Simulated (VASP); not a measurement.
A run of VASP 6.6.1:

INCAR

```
ALGO = Normal
EDIFF = 1E-7
ENCUT = 520
GGA = PE
ISIF = 2
ISMEAR = 0
ISPIN = 2
LASPH = T
LCHARG = F
LMAXMIX = 4
LORBIT = 11
LREAL = F
LWAVE = F
MAGMOM = 0 1 0 0 0 0 0 0 0 0
NBANDS = 42
NELM = 150
PREC = Accurate
SIGMA = 0.1
```

KPOINTS

```
k-points
0
Gamma
  4 4 4
```

File POSCAR:

```
YOsC4N4
1.0
    6.1952713419      0.0000000000      0.0000000000
    0.0000000000      6.1952713419      0.0000000000
    0.0000000000      0.0000000000      6.1952713419
Y Os C N
1 1 4 4
Direct
    0.5000000000      0.5000000000      0.5000000000
    0.0000000000      0.0000000000      0.0000000000
    0.1808638453      0.1808638453      0.1808638453
    0.1808638453      0.8191361547      0.8191361547
    0.8191361547      0.1808638453      0.8191361547
    0.8191361547      0.8191361547      0.1808638453
    0.2920525910      0.2920525910      0.2920525910
    0.2920525910      0.7079474090      0.7079474090
    0.7079474090      0.2920525910      0.7079474090
    0.7079474090      0.7079474090      0.2920525910
```

Potentials or basis: VASP PAW PBE potentials, release 64 (Y_sv, Os, C, N).

Command:

```sh
$ cat potpaw_PBE.64/Y_sv/POTCAR potpaw_PBE.64/Os/POTCAR potpaw_PBE.64/C/POTCAR potpaw_PBE.64/N/POTCAR > POTCAR
$ mpirun -np 1 vasp_std > vasp.out
```

Hardware: 1 thread of Intel Xeon 8481C, on a shared host.

**Question.** How long does it take, and how much memory?

**Answer.** Wall time 5.8 min on 1 thread of Intel Xeon 8481C, with other jobs on the host, peak memory 0.51 GiB. Counts: scf iterations 18, k points 10.
